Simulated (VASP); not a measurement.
# C (Fd-3m) in VASP: notebook, part 2 of 2

VASP 6.6.1. The steps go on from the part before.

## Step 3: Relaxation of cell and atoms, PBEsol

Contents of INCAR:

```
PREC = Accurate
ENCUT = 600
EDIFF = 1E-6
ISMEAR = 0
SIGMA = 0.02
LREAL = F
LASPH = T
NELM = 100
ALGO = Normal
ISIF = 3
LWAVE = F
LCHARG = F
GGA = PS
IBRION = 2
NSW = 80
EDIFFG = -0.01
```

Contents of KPOINTS:

```
regular mesh
0
Gamma
  12 12 12
```

Contents of POSCAR:

```
C
1.0
    0.0000000000      1.7769210200      1.7769210200
    1.7769210200      0.0000000000      1.7769210200
    1.7769210200      1.7769210200      0.0000000000
C
2
Direct
    0.5000000000      0.5000000000      0.5000000000
    0.7500000000      0.7500000000      0.7500000000
```

Potentials or basis: VASP PAW PBE potentials, release 64 (C).

Run with:

```sh
$ cat potpaw_PBE.64/C/POTCAR > POTCAR
$ mpirun -np 1 vasp_std > vasp.out
```

OUTCAR:

```text
PREC = Accurate
   ENCUT = 600
   EDIFF = 1E-6
   ISMEAR = 0
   LREAL = F
   LASPH = T
   NELM = 100
   ISIF = 3
   GGA = PS
   IBRION = 2
   NSW = 80
   EDIFFG = -0.01

 ion  position               nearest neighbor table
   1  0.500  0.500  0.500-   2 1.54   2 1.54   2 1.54   2 1.54
   2  0.750  0.750  0.750-   1 1.54   1 1.54   1 1.54   1 1.54

  LATTYP: Found a face centered cubic cell.
 ALAT       =     3.5538420400

  Lattice vectors:

 A1 = (   0.0000000000,   1.7769210200,   1.7769210200)
 A2 = (   1.7769210200,   0.0000000000,   1.7769210200)
 A3 = (   1.7769210200,   1.7769210200,   0.0000000000)

Analysis of symmetry for initial positions (statically):
=====================================================================
 Subroutine PRICEL returns:
 Original cell was already a primitive cell.

 Routine SETGRP: Setting up the symmetry group for a
 face centered cubic supercell.

 Subroutine GETGRP returns: Found 48 space group operations
 (whereof 24 operations were pure point group operations)
 out of a pool of 48 trial point group operations.

The static configuration has the point symmetry T_d .
 The point group associated with its full space group is O_h .

Analysis of symmetry for dynamics (positions and initial velocities):
=====================================================================
 Subroutine PRICEL returns:
 Original cell was already a primitive cell.

 Routine SETGRP: Setting up the symmetry group for a
 face centered cubic supercell.

 Subroutine GETGRP returns: Found 48 space group operations
 (whereof 24 operations were pure point group operations)
 out of a pool of 48 trial point group operations.

The dynamic configuration has the point symmetry T_d .
 The point group associated with its full space group is O_h .

 Subroutine INISYM returns: Found 48 space group operations
 (whereof 24 operations are pure point group operations),
 and found     1 'primitive' translations

----------------------------------------------------------------------------------------

                                     Primitive cell

  volume of cell :      11.2211

  direct lattice vectors                    reciprocal lattice vectors
     0.000000000  1.776921020  1.776921020    -0.281385607  0.281385607  0.281385607
     1.776921020  0.000000000  1.776921020     0.281385607 -0.281385607  0.281385607
     1.776921020  1.776921020  0.000000000     0.281385607  0.281385607 -0.281385607

  length of vectors
     2.512945806  2.512945806  2.512945806     0.487374168  0.487374168  0.487374168

  position of ions in fractional coordinates (direct lattice)
     0.500000000  0.500000000  0.500000000
     0.750000000  0.750000000  0.750000000

  ion indices of the primitive-cell ions
   primitive index   ion index
                 1           1
                 2           2

----------------------------------------------------------------------------------------

 KPOINTS: regular mesh

Automatic generation of k-mesh.
 Grid dimensions read from file:
 generate k-points for:   12   12   12
[... 48 lines left out ...]
   total plane-waves  NPLWV =   8000
   dimension x,y,z NGX =    20 NGY =   20 NGZ =   20
   dimension x,y,z NGXF=    40 NGYF=   40 NGZF=   40
   ions per type =               2
   NGX,Y,Z   is equivalent  to a cutoff of  13.23, 13.23, 13.23 a.u.
   NGXF,Y,Z  is equivalent  to a cutoff of  26.46, 26.46, 26.46 a.u.
 SYSTEM =  unknown system
   PREC   = accura    normal or accurate (medium, high low for compatibility)
   ISTART =      0    job   : 0-new  1-cont  2-samecut
   ICHARG =      2    charge: 1-file 2-atom 10-const
   ISPIN  =      1    spin polarized calculation?
   LNONCOLLINEAR =      F non collinear calculations
   LSORBIT =      F    spin-orbit coupling
   LASPH  =      T    aspherical Exc in radial PAW
   ENCUT  =  600.0 eV  44.10 Ry    6.64 a.u.   5.02  5.02  5.02*2*pi/ulx,y,z
   NELM   =    100;   NELMIN=  2; NELMDL= -5     # of ELM steps
   EDIFF  = 0.1E-05   stopping-criterion for ELM
   LREAL  =      F    real-space projection
   EDIFFG = -.1E-01   stopping-criterion for IOM
   NSW    =     80    number of steps for IOM
   IBRION =      2    ionic relax: 0-MD 1-quasi-New 2-CG
   NFREE  =      1    steps in history (QN), initial steepest desc. (CG)
   ISIF   =      3    stress and relaxation
   ISYM   =      2    0-nonsym 1-usesym 2-fastsym
   POTIM  = 0.5000    time-step for ionic-motion
   TEBEG  =    0.0;   TEEND  =   0.0 temperature during run
   PSTRESS=    0.0 pullay stress
   NELECT =       8.0000    total number of electrons
   NUPDOWN=      -1.0000    fix difference up-down
   EMIN   =  10.00;   EMAX   =-10.00  energy-range for DOS
   EFERMI =   0.00;   METHOD = LEGACY
   ISMEAR =     0;   SIGMA  =   0.02  broadening in eV -4-tet -1-fermi 0-gaus
   EFERMI_NEDOS =   21; number of points for ismear=-14 and -15
   IALGO  =     38    algorithm
   IMIX   =      4    mixing-type and parameters
     AMIX     =   0.40;   BMIX     =  1.00
     AMIX_MAG =   1.60;   BMIX_MAG =  1.00
  volume/ion in A,a.u.               =       5.61        37.86
  Fermi-wavevector in a.u.,A,eV,Ry     =   1.462492  2.763708 29.101251  2.138882
  Thomas-Fermi vector in A             =   2.578699
   LORBIT       =      0    0 simple, 1 ext, 2 COOP (PROOUT), +10 PAW based schemes
   GGA     = PS    functional components
   LHFCALC =     F    Hartree Fock is set to
   AEXX    =    0.0000 exact exchange contribution
   IVDW    =     0    specifies the selected vdW correction
   LEPSILON=     F    determine dielectric tensor
   LRPA    =     F    only Hartree local field effects (RPA)
 conjugate gradient relaxation of ions
 non-spin polarized calculation
 Gauss-broadening in eV      SIGMA  =   0.02
  energy-cutoff  :      600.00
  volume of cell :       11.22
 maximum number of plane-waves:       388
   NGX =  9   NGY =  9   NGZ =  9

--------------------------------------- Ionic step        1  -------------------------------------------

 number of electron       7.9999999 magnetization

 Free energy of the ion-electron system (eV)
  ---------------------------------------------------
  ext. energy  EPLUGINS =         0.00000000
  ---------------------------------------------------
  free energy    TOTEN  =       -19.25424755 eV

  energy without entropy =      -19.25424755  energy(sigma->0) =      -19.25424755

------------------------ aborting loop because EDIFF is reached ----------------------------------------

  FORCE on cell =-STRESS in cart. coord.  units (eV):
  Direction    XX          YY          ZZ          XY          YZ          ZX
  --------------------------------------------------------------------------------------
  -------------------------------------------------------------------------------------
  Total        0.0298159      0.0298159      0.0298159     -0.0000000      0.0000000      0.0000000
  in kB        4.2571973      4.2571973      4.2571973     -0.0000000      0.0000000      0.0000000
  external PRESSURE =       4.2571973 kB  Pullay stress =       0.0000000 kB
[... 59 lines left out ...]
--------------------------------------- Ionic step        3  -------------------------------------------

 number of electron       7.9999999 magnetization

 Free energy of the ion-electron system (eV)
  ---------------------------------------------------
  ext. energy  EPLUGINS =         0.00000000
  ---------------------------------------------------
  free energy    TOTEN  =       -19.25426147 eV

  energy without entropy =      -19.25426147  energy(sigma->0) =      -19.25426147

 E-fermi :  10.0428     XC(G=0): -13.4818

 val. band max:        9.8520462599   @ k =   0.0000   0.0000   0.0000
 cond. band min:      13.9107894052   @ k =   0.3333   0.3333   0.0000
 fundamental gap:      4.0587431453
 Fermi energy:        10.0427653725

 k-point     1 :       0.0000    0.0000    0.0000
  band No.  band energies     occupation
      1     -11.8030      2.00000
      2       9.8520      2.00000
      3       9.8520      2.00000
      4       9.8520      2.00000
      5      15.4188      0.00000
      6      15.4188      0.00000
      7      15.4188      0.00000
      8      23.4469      0.00000
[... 243 lines left out ...]
 k-point    24 :      -0.4167    0.1667    0.0000
  band No.  band energies     occupation
      1      -5.5170      2.00000
      2      -2.8508      2.00000
      3       4.3099      2.00000
      4       6.2101      2.00000
      5      17.3164      0.00000
      6      20.0880      0.00000
      7      21.1588      0.00000
      8      25.3051      0.00000

 [... further k-points ...]

------------------------ aborting loop because EDIFF is reached ----------------------------------------

  FORCE on cell =-STRESS in cart. coord.  units (eV):
  Direction    XX          YY          ZZ          XY          YZ          ZX
  --------------------------------------------------------------------------------------
  -------------------------------------------------------------------------------------
  Total        0.0001230      0.0001230      0.0001230      0.0000000      0.0000000     -0.0000000
  in kB        0.0175500      0.0175500      0.0175500      0.0000000      0.0000000     -0.0000000
  external PRESSURE =       0.0175500 kB  Pullay stress =       0.0000000 kB
[... 17 lines left out ...]
  FREE ENERGIE OF THE ION-ELECTRON SYSTEM (eV)
  ---------------------------------------------------
  free  energy   TOTEN  =       -19.2542614726 eV

  energy  without entropy=      -19.2542614726  energy(sigma->0) =      -19.25426147

 reached required accuracy - stopping structural energy minimisation
```

OSZICAR:

```text
N       E                     dE             d eps       ncg     rms          rms(c)
DAV:   1     0.238843936072E+00    0.23884E+00   -0.53797E+03  1200   0.107E+03
DAV:   2    -0.198105281323E+02   -0.20049E+02   -0.19251E+02  1840   0.120E+02
DAV:   3    -0.199374702218E+02   -0.12694E+00   -0.12694E+00  1280   0.125E+01
[... 15 lines left out ...]
       N       E                     dE             d eps       ncg     rms          rms(c)
DAV:   1    -0.192542681929E+02   -0.29686E-04   -0.45056E-04  1360   0.222E-01    0.195E-02
DAV:   2    -0.192542631980E+02    0.49949E-05   -0.43846E-06  1272   0.203E-02    0.996E-03
DAV:   3    -0.192542614433E+02    0.17547E-05   -0.42682E-06  1256   0.164E-02    0.157E-03
DAV:   4    -0.192542614726E+02   -0.29283E-07   -0.83900E-09   576   0.129E-03
   3 F= -.19254261E+02 E0= -.19254261E+02  d E =-.139218E-04
```

CONTCAR:

```text
C
   1.00000000000000
     0.0000000000000000    1.7774824412862318    1.7774824412862318
     1.7774824412862318    0.0000000000000000    1.7774824412862318
     1.7774824412862318    1.7774824412862318   -0.0000000000000000
  C
     2
Direct
     0.5000000000000000    0.5000000000000000    0.5000000000000000
     0.7500000000000000    0.7500000000000000    0.7500000000000000

  0.00000000E+00  0.00000000E+00  0.00000000E+00
  0.00000000E+00  0.00000000E+00  0.00000000E+00
```

Wall time 4.7 s (1 thread of Intel Xeon 6975P-C (Granite Rapids), shared host); peak memory 0.11 GiB.

Results:

- Free energy: -19.2543 eV
- Relaxed volume: 5.62 Å³/atom
- Relaxed cell: a = 2.514 Å, b = 2.514 Å, c = 2.514 Å, α = 60.00°, β = 60.00°, γ = 60.00°
- Space group after relaxing (to 0.05 Å): Fd-3m (No. 227)
- Energy gained by relaxing: 0.0 meV/atom
- Ionic steps: 3
- Pressure after relaxing: 0.0 GPa
- Band gap on the k mesh: 4.06 eV, indirect (least direct gap 5.57 eV)

Final structure:
```
C
1.0
     0.00000    1.77748    1.77748
     1.77748    0.00000    1.77748
     1.77748    1.77748    0.00000
C
2
Direct
  0.50000 0.50000 0.50000
  0.75000 0.75000 0.75000
```

Levels at points of the mesh, in eV from the valence-band top:
```csv
k point,band 1,band 2,band 3,band 4,band 5,band 6,band 7,band 8
"(0.00, 0.00, 0.00)",-21.66,0.00,0.00,0.00,5.57,5.57,5.57,13.59
"(0.50, 0.00, 0.00)",-15.77,-13.58,-2.84,-2.84,8.43,8.43,8.97,15.58
"(0.50, 0.50, 0.00)",-12.85,-12.85,-6.40,-6.40,4.62,4.62,16.93,16.93
```

Caveat: the PAW data sets were made with another functional, which shifts forces and pressure a little.
